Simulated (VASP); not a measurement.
## F: single point with r2SCAN

Crystal: F.

```
F
1.0
     2.75000   -1.64000    0.00000
     2.75000    1.64000    0.00000
    -1.53472    0.00000    7.11639
F
4
Direct
  0.96800 0.60200 0.09970
  0.39800 0.03200 0.40030
  0.03200 0.39800 0.90030
  0.60200 0.96800 0.59970
```

```yaml
Program: VASP 6.6.1
Task: single point
Functional: r2SCAN
Potentials_or_basis: VASP PAW PBE potentials, release 64 (F)
Cutoff: 520 eV
k_mesh: 6 × 6 × 4
Occupations: gaussian, width 0.02 eV
Spin: no spin polarisation
```

```yaml
Pressure: -6.5 GPa
Largest_force: 2.172 eV/Å
Band_gap_on_the_k_mesh: 2.73 eV
```

Forces in eV/Å, atoms in the order of the input:
```
F   -0.137 -0.640 -2.071
F    0.137 -0.640  2.071
F    0.137  0.640  2.071
F   -0.137  0.640 -2.071
```

Stress tensor (GPa, compression positive):
```
 -1.04   0.00  -0.80
  0.00  -2.52   0.00
 -0.80   0.00 -15.91
```

Levels at points of the mesh, in eV from the valence-band top:
```tsv
k point	band 11	band 12	band 13	band 14	band 15	band 16	band 17	band 18
(0.00, 0.00, 0.00)	-0.27	-0.18	-0.11	0.00	2.73	3.74	10.44	12.73
(0.50, 0.00, 0.00)	-0.52	-0.51	-0.19	-0.14	3.34	3.34	14.98	15.24
(0.50, 0.50, 0.00)	-0.69	-0.42	-0.39	-0.10	3.22	3.45	15.30	15.72
(0.00, 0.00, 0.50)	-0.21	-0.21	-0.08	-0.08	3.23	3.23	11.25	11.25
(0.50, 0.00, 0.50)	-0.63	-0.35	-0.29	0.00	3.15	3.49	15.27	15.34
(0.50, 0.50, 0.50)	-0.56	-0.56	-0.28	-0.28	3.36	3.36	15.28	15.28
```

Run time: 85 s on 1 thread of Intel(R) Xeon(R) 6975P-C (Granite Rapids), on a shared host, peak memory 0.19 GiB.

Caveat: the stress differs along the axes, from -16 to -1 GPa; the PAW data sets were made with another functional, which shifts forces and pressure a little. A k mesh can miss the band edges.
